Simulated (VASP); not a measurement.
P, 2 atoms in the cell. The typed cell holds 2 atoms: a = 3.995 Å, b = 3.995 Å, c = 3.445 Å, α = 90.00°, β = 90.00°, γ = 141.29°. 

| Item | Value |
| --- | --- |
| Program | VASP 6.6.1 |
| Task | single point |
| Functional | PBEsol |
| Potentials or basis | VASP PAW PBE potentials, release 64 (P) |
| Cutoff | 500 eV |
| k mesh | 14 × 14 × 11 |
| Occupations | fermi-dirac, width 0.1 eV |
| Spin | no spin polarisation |
| Dipole correction | no |
| Further INCAR settings | ALGO = Normal; EDIFF = 1e-06; NBANDS = 12 |

Potentials or basis: VASP PAW PBE potentials, release 64 (P).

Run with:

```bash
$ cat potpaw_PBE.64/P/POTCAR > POTCAR
$ mpirun -np 1 vasp_std > vasp.out
```

Hardware: 1 thread of Oxide Virtual Turin-like Processor (shared host).

**Question.** Estimate the wall time of this run.

**Answer.** Run time: 3.9 min on 1 thread of Oxide Virtual Turin-like Processor (shared host), peak memory 0.26 GiB. Counts: scf iterations 11, k points 582.
